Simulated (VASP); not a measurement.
# Lu3Pt2 (R-3m) in VASP: a series of runs

The runs below take Lu3Pt2 through single point, relaxation of cell and atoms, with PBE.

All numbers are computed with VASP 6.6.1; they aren't measurements. Logs are shortened: lines on timing, memory, paths and dates and some standing lists are left out, and cuts for length are marked.

## Step 1: The cell of the first run

Symmetry: R-3m, No. 166, trigonal system. The conventional cell has a = 9.481 Å, b = 9.481 Å, c = 5.204 Å, α = 90.00°, β = 90.00°, γ = 120.00°. Lu (site symmetry 2/m) has 4 Pt at 2.78 to 3.51 Å and 4 Lu at 3.24 Å within 3.7 Å. Within 3.6 Å of Pt (site symmetry 3m) lie 2 Pt at 2.55 to 2.66 Å and 6 Lu at 2.78 to 3.51 Å.

The cell was generated, and may not be a known phase.

## Step 2: Single point, PBE

File INCAR:

```
SYSTEM = Lu3Pt2
PREC = Accurate
ENCUT = 520
EDIFF = 1E-6
ISMEAR = 0
SIGMA = 0.1
LREAL = .False.
LASPH = .True.
NELM = 60
ALGO = Normal
ISIF = 2
LWAVE = .False.
LCHARG = .False.
GGA = PE
NBANDS = 56
```

File KPOINTS:

```
regular mesh
0
Gamma
  3 3 3
  0 0 0
```

File POSCAR:

```
Lu3Pt2
1.0
    4.7402914021      2.7368085170      1.7347974320
   -4.7402914021      2.7368085170      1.7347974320
    0.0000000000     -5.4736170340      1.7347974320
Lu Pt
3 2
Direct
    0.0000000000      0.5000000000      0.0000000000
    0.0000000000      0.0000000000      0.5000000000
    0.5000000000      0.0000000000      0.0000000000
    0.7447054390      0.7447054390      0.7447054390
    0.2552945610      0.2552945610      0.2552945610
```

Potentials or basis: VASP PAW PBE potentials, release 64 (Lu, Pt).

Run with:

```bash
> cat potpaw_PBE.64/Lu/POTCAR potpaw_PBE.64/Pt/POTCAR > POTCAR
> mpirun -np 1 vasp_std > vasp.out
```

OUTCAR:

```text
SYSTEM = Lu3Pt2
   PREC = Accurate
   ENCUT = 520
   EDIFF = 1E-6
   ISMEAR = 0
   LREAL = .False.
   LASPH = .True.
   NELM = 60
   ISIF = 2
   GGA = PE

 ion  position               nearest neighbor table
   1  0.000  0.500  0.000-   4 2.78   5 2.78   3 3.24   3 3.24   2 3.24   2 3.24   5 3.51   4 3.51

   2  0.000  0.000  0.500-   4 2.78   5 2.78   1 3.24   3 3.24   1 3.24   3 3.24   5 3.51   4 3.51

   3  0.500  0.000  0.000-   4 2.78   5 2.78   1 3.24   1 3.24   2 3.24   2 3.24   5 3.51   4 3.51

   4  0.745  0.745  0.745-   5 2.55   5 2.66   2 2.78   3 2.78   1 2.78   2 3.51   1 3.51   3 3.51

   5  0.255  0.255  0.255-   4 2.55   4 2.66   2 2.78   1 2.78   3 2.78   2 3.51   3 3.51   1 3.51

  LATTYP: Found a trigonal (rhomboedric) cell.
 ALAT       =     5.7419513726
 COS(alpha) =    -0.3630790891

  Lattice vectors:

 A1 = (   4.7402914021,   2.7368085170,   1.7347974320)
 A2 = (  -4.7402914021,   2.7368085170,   1.7347974320)
 A3 = (   0.0000000000,  -5.4736170340,   1.7347974320)

Analysis of symmetry for initial positions (statically):
=====================================================================
 Subroutine PRICEL returns:
 Original cell was already a primitive cell.

 Routine SETGRP: Setting up the symmetry group for a
 trigonal (rhombohedral) supercell.

 Subroutine GETGRP returns: Found 12 space group operations
 (whereof 12 operations were pure point group operations)
 out of a pool of 12 trial point group operations.

The static configuration has the point symmetry D_3d.

Analysis of symmetry for dynamics (positions and initial velocities):
=====================================================================
 Subroutine PRICEL returns:
 Original cell was already a primitive cell.

 Routine SETGRP: Setting up the symmetry group for a
 trigonal (rhombohedral) supercell.

 Subroutine GETGRP returns: Found 12 space group operations
 (whereof 12 operations were pure point group operations)
 out of a pool of 12 trial point group operations.

The dynamic configuration has the point symmetry D_3d.

 Subroutine INISYM returns: Found 12 space group operations
 (whereof 12 operations are pure point group operations),
 and found     1 'primitive' translations

----------------------------------------------------------------------------------------

                                     Primitive cell

  volume of cell :     135.0360

  direct lattice vectors                    reciprocal lattice vectors
     4.740291402  2.736808517  1.734797432     0.105478748  0.060898183  0.192145392
    -4.740291402  2.736808517  1.734797432    -0.105478748  0.060898183  0.192145392
     0.000000000 -5.473617034  1.734797432     0.000000000 -0.121796367  0.192145392

  length of vectors
     5.741951373  5.741951373  5.741951373     0.227495509  0.227495509  0.227495509

  position of ions in fractional coordinates (direct lattice)
     1.000000000  0.500000000  0.000000000
     0.000000000  0.000000000  0.500000000
     0.500000000  1.000000000  0.000000000
     0.744705439  0.744705439  0.744705439
     0.255294561  0.255294561  0.255294561

  ion indices of the primitive-cell ions
   primitive index   ion index
                 1           1
                 2           2
                 3           3
                 4           4
                 5           5

----------------------------------------------------------------------------------------

 KPOINTS: regular mesh

Automatic generation of k-mesh.
 Grid dimensions read from file:
 generate k-points for:    3    3    3

 Generating k-lattice:

  Cartesian coordinates                     Fractional coordinates (reciprocal lattice)
     0.035159583  0.020299394  0.064048464     0.333333333 -0.000000000 -0.000000000
    -0.035159583  0.020299394  0.064048464    -0.000000000  0.333333333 -0.000000000
     0.000000000 -0.040598789  0.064048464    -0.000000000 -0.000000000  0.333333333

  Length of vectors
     0.075831836  0.075831836  0.075831836

  Shift w.r.t. Gamma in fractional coordinates (k-lattice)
     0.000000000  0.000000000  0.000000000

 Subroutine IBZKPT returns following result:
 ===========================================

 Found      6 irreducible k-points:

 Following reciprocal coordinates:
            Coordinates               Weight
  0.000000  0.000000  0.000000      1.000000
  0.333333 -0.000000 -0.000000      6.000000
  0.333333  0.333333 -0.000000      6.000000
 -0.333333  0.333333  0.000000      6.000000
  0.333333  0.333333  0.333333      2.000000
 -0.333333  0.333333  0.333333      6.000000
   k-points           NKPTS =      6   k-points in BZ     NKDIM =      6   number of bands    NBANDS=     56
   number of dos      NEDOS =    301   number of ions     NIONS =      5
   total plane-waves  NPLWV = 110592
   dimension x,y,z NGX =    48 NGY =   48 NGZ =   48
   dimension x,y,z NGXF=    96 NGYF=   96 NGZF=   96
   ions per type =               3   2
   NGX,Y,Z   is equivalent  to a cutoff of  13.90, 13.90, 13.90 a.u.
   NGXF,Y,Z  is equivalent  to a cutoff of  27.79, 27.79, 27.79 a.u.
 SYSTEM =  Lu3Pt2
   PREC   = accura    normal or accurate (medium, high low for compatibility)
   ISTART =      0    job   : 0-new  1-cont  2-samecut
   ICHARG =      2    charge: 1-file 2-atom 10-const
   ISPIN  =      1    spin polarized calculation?
   LNONCOLLINEAR =      F non collinear calculations
   LSORBIT =      F    spin-orbit coupling
   LASPH  =      T    aspherical Exc in radial PAW
   ENCUT  =  520.0 eV  38.22 Ry    6.18 a.u.  10.68 10.68 10.68*2*pi/ulx,y,z
   NELM   =     60;   NELMIN=  2; NELMDL= -5     # of ELM steps
   EDIFF  = 0.1E-05   stopping-criterion for ELM
   LREAL  =      F    real-space projection
   EDIFFG = 0.1E-04   stopping-criterion for IOM
   NSW    =      0    number of steps for IOM
   IBRION =     -1    ionic relax: 0-MD 1-quasi-New 2-CG
   NFREE  =      0    steps in history (QN), initial steepest desc. (CG)
   ISIF   =      2    stress and relaxation
   ISYM   =      2    0-nonsym 1-usesym 2-fastsym
   POTIM  = 0.5000    time-step for ionic-motion
   TEBEG  =    0.0;   TEEND  =   0.0 temperature during run
   PSTRESS=    0.0 pullay stress
   NELECT =      95.0000    total number of electrons
   NUPDOWN=      -1.0000    fix difference up-down
   EMIN   =  10.00;   EMAX   =-10.00  energy-range for DOS
   EFERMI =   0.00;   METHOD = LEGACY
   ISMEAR =     0;   SIGMA  =   0.10  broadening in eV -4-tet -1-fermi 0-gaus
   EFERMI_NEDOS =   21; number of points for ismear=-14 and -15
   IALGO  =     38    algorithm
   IMIX   =      4    mixing-type and parameters
     AMIX     =   0.40;   BMIX     =  1.00
     AMIX_MAG =   1.60;   BMIX_MAG =  1.00
  volume/ion in A,a.u.               =      27.01       182.25
  Fermi-wavevector in a.u.,A,eV,Ry     =   1.456016  2.751472 28.844122  2.119983
  Thomas-Fermi vector in A             =   2.572983
   LORBIT       =      0    0 simple, 1 ext, 2 COOP (PROOUT), +10 PAW based schemes
   GGA     = PE    functional components
   LHFCALC =     F    Hartree Fock is set to
   AEXX    =    0.0000 exact exchange contribution
   IVDW    =     0    specifies the selected vdW correction
   LEPSILON=     F    determine dielectric tensor
   LRPA    =     F    only Hartree local field effects (RPA)
 non-spin polarized calculation
 Gauss-broadening in eV      SIGMA  =   0.10
  energy-cutoff  :      520.00
  volume of cell :      135.04
 maximum number of plane-waves:      3651
 NGX is ok and might be reduce to    48

 number of electron      95.0000001 magnetization

 Free energy of the ion-electron system (eV)
  ---------------------------------------------------
  ext. energy  EPLUGINS =         0.00000000
  ---------------------------------------------------
  free energy    TOTEN  =       -26.61422674 eV

  energy without entropy =      -26.57626785  energy(sigma->0) =      -26.59524730

 E-fermi :   3.5314     XC(G=0): -10.5453

 val. band max:        3.5048015452   @ k =   0.0000   0.0000   0.0000
 cond. band min:       3.6718176647   @ k =   0.3333   0.3333   0.3333
 fundamental gap:      0.1670161195
 Fermi energy:         3.5314387433

 k-point     1 :       0.0000    0.0000    0.0000
  band No.  band energies     occupation
      1     -53.1361      2.00000
      2     -53.1012      2.00000
      3     -53.1012      2.00000
      4     -24.0916      2.00000
      5     -24.0540      2.00000
      6     -24.0540      2.00000
[... 48 lines left out ...]
     55       6.9774      0.00000
     56       7.1819      0.00000

 k-point     2 :       0.3333   -0.0000   -0.0000
  band No.  band energies     occupation
      1     -53.1286      2.00000
      2     -53.1086      2.00000
      3     -53.1014      2.00000
      4     -24.0697      2.00000
      5     -23.9583      2.00000
      6     -23.9559      2.00000
[... 48 lines left out ...]
     55       6.4113      0.00000
     56       6.6956      0.00000

 k-point     3 :       0.3333    0.3333   -0.0000
  band No.  band energies     occupation
      1     -53.1185      2.00000
      2     -53.1185      2.00000
      3     -53.1015      2.00000
      4     -23.9723      2.00000
      5     -23.9657      2.00000
      6     -23.9413      2.00000
[... 48 lines left out ...]
     55       6.3601      0.00000
     56       6.9063      0.00000

 k-point     4 :      -0.3333    0.3333    0.0000
  band No.  band energies     occupation
      1     -53.1286      2.00000
      2     -53.1086      2.00000
      3     -53.1014      2.00000
      4     -24.0698      2.00000
      5     -23.9627      2.00000
      6     -23.9498      2.00000
[... 48 lines left out ...]
     55       6.7912      0.00000
     56       7.0561      0.00000

 k-point     5 :       0.3333    0.3333    0.3333
  band No.  band energies     occupation
      1     -53.1185      2.00000
      2     -53.1185      2.00000
      3     -53.1016      2.00000
      4     -23.9651      2.00000
      5     -23.9651      2.00000
      6     -23.9463      2.00000
[... 48 lines left out ...]
     55       6.4816      0.00000
     56       6.4816      0.00000

 k-point     6 :      -0.3333    0.3333    0.3333
  band No.  band energies     occupation
      1     -53.1263      2.00000
      2     -53.1183      2.00000
      3     -53.0939      2.00000
      4     -24.0858      2.00000
      5     -24.0607      2.00000
      6     -23.9618      2.00000
[... 48 lines left out ...]
     55       7.0233      0.00000
     56       7.1071      0.00000

------------------------ aborting loop because EDIFF is reached ----------------------------------------

  FORCE on cell =-STRESS in cart. coord.  units (eV):
  Direction    XX          YY          ZZ          XY          YZ          ZX
  --------------------------------------------------------------------------------------
  -------------------------------------------------------------------------------------
  Total        0.1605651      0.1605651     -0.1525375      0.0000000      0.0000000     -0.0000000
  in kB        1.9050762      1.9050762     -1.8098296      0.0000000      0.0000000     -0.0000000
  external PRESSURE =       0.6667743 kB  Pullay stress =       0.0000000 kB

 VOLUME and BASIS-vectors are now :
 -----------------------------------------------------------------------------
  energy-cutoff  :      520.00
  volume of cell :      135.04
      direct lattice vectors                 reciprocal lattice vectors
     4.740291402  2.736808517  1.734797432     0.105478748  0.060898183  0.192145392
    -4.740291402  2.736808517  1.734797432    -0.105478748  0.060898183  0.192145392
     0.000000000 -5.473617034  1.734797432     0.000000000 -0.121796367  0.192145392

 POSITION                                       TOTAL-FORCE (eV/Angst)
 -----------------------------------------------------------------------------------
     -2.37015      1.36840      0.86740         0.000000      0.000000     -0.000000
      0.00000     -2.73681      0.86740        -0.000000      0.000000     -0.000000
      2.37015      1.36840      0.86740        -0.000000      0.000000     -0.000000
      0.00000      0.00000      3.87574        -0.000000     -0.000000     -0.002431
      0.00000      0.00000      1.32865        -0.000000      0.000000      0.002431
 -----------------------------------------------------------------------------------
    total drift:                                0.000000     -0.000000      0.000000

  FREE ENERGIE OF THE ION-ELECTRON SYSTEM (eV)
  ---------------------------------------------------
  free  energy   TOTEN  =       -26.6142267417 eV

  energy  without entropy=      -26.5762678514  energy(sigma->0) =      -26.59524730
```

Wall time 54 s (1 thread of Intel Xeon Platinum 8488C (Sapphire Rapids), shared host); peak memory 0.34 GiB.

What came out:

- Free energy: -26.6142 eV
- Pressure: 0.1 GPa
- Band gap on the k mesh: zero (an odd number of electrons rules out a gap without spin polarisation)

Forces on the atoms (eV/Å):
```
Lu   0.000  0.000  0.000
Lu   0.000  0.000  0.000
Lu   0.000  0.000  0.000
Pt   0.000  0.000 -0.002
Pt   0.000  0.000  0.002
```

Stress tensor (GPa, compression positive):
```
 0.19  0.00  0.00
 0.00  0.19  0.00
 0.00  0.00 -0.18
```

Levels at points of the mesh, in eV from the Fermi level:
| k point | band 45 | band 46 | band 47 | band 48 | band 49 | band 50 | band 51 | band 52 |
| --- | --- | --- | --- | --- | --- | --- | --- | --- |
| (0.00, 0.00, 0.00) | -1.10 | -0.70 | -0.51 | -0.51 | -0.03 | -0.03 | 1.64 | 1.64 |

Caveat: the k points lie up to 0.48 Å⁻¹ apart, too coarse for converged energies and pressures of a metal; spin-orbit coupling is left out, which moves the levels of the heavy elements.

(Continued in part 2 of 3.)

The gap in the log of VASP goes by the Fermi energy; the results here count the filled bands.